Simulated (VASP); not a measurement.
# CS2: single point with PBE

CS2:

```
S C
1.0
     8.43433    0.00000    0.00000
     0.00000    8.43433    0.00000
     0.00000    0.00000    8.43433
S C
12 6
Cartesian
  6.9043 2.7522 3.0736
  6.0928 3.5140 0.1657
  9.1565 -0.6611 2.3568
  7.9106 0.2460 -0.3091
  2.7727 8.1262 6.1368
  0.6630 6.0209 5.3553
  3.0554 9.7321 2.7681
  4.3729 7.4199 1.2178
  1.7799 4.8572 8.9439
  1.2597 2.8138 6.6059
  6.2379 6.8294 5.6939
  3.9860 4.7205 5.0749
  6.5962 3.1024 1.5930
  8.5088 -0.2096 1.0240
  1.8241 6.9693 5.7098
  3.6885 8.5566 1.9785
  1.6044 3.7978 7.8234
  5.1106 5.8076 5.3810
```

```
Program                : VASP 6.6.1
Task                   : single point
Functional             : PBE
Potentials or basis    : VASP PAW PBE potentials, release 64 (S, C)
Cutoff                 : 520 eV
k mesh                 : 1 × 1 × 1
Occupations            : fermi-dirac, width 0.02 eV
Spin                   : no spin polarisation
Dipole correction      : no
Further INCAR settings : LREAL = Auto; ALGO = Normal; EDIFF = 1e-06; NBANDS = 63
```

```yaml
Pressure: 0.7 GPa
Largest_force: 1.783 eV/Å
```

Forces on the atoms (eV/Å):
```
S    0.319 -0.138  0.064
S    0.358 -0.154  0.396
S   -0.388 -0.385  0.208
S   -0.592  0.392 -1.031
S    0.391 -0.110  0.059
S   -0.504 -1.059 -0.368
S    0.135  0.438  0.145
S    0.523 -1.041 -0.689
S    0.207 -0.247  0.020
S    0.629  0.939  1.362
S   -0.074  0.339  0.040
S    1.192  1.083  0.253
C   -0.733  0.382 -0.437
C    0.324 -0.369  0.765
C    0.205  1.001  0.361
C   -0.014  0.986  0.584
C   -0.768 -0.795 -1.379
C   -1.208 -1.263 -0.354
```

Stress tensor (GPa, compression positive):
```
 0.93 -0.27 -0.08
-0.27  0.81 -0.30
-0.08 -0.30  0.48
```

Levels at points of the mesh, in eV from the Fermi level:
| k point | band 46 | band 47 | band 48 | band 49 | band 50 | band 51 |
| --- | --- | --- | --- | --- | --- | --- |
| (0.00, 0.00, 0.00) | -1.02 | -0.95 | -0.52 | 2.31 | 2.42 | 2.53 |

It took 96 s on 1 thread of Intel(R) Xeon(R) Platinum 8488C (Sapphire Rapids), with other jobs on the host, peak memory 0.53 GiB.

Caveat: the k points lie up to 0.74 Å⁻¹ apart; the atoms stand as in a frame of molecular dynamics.
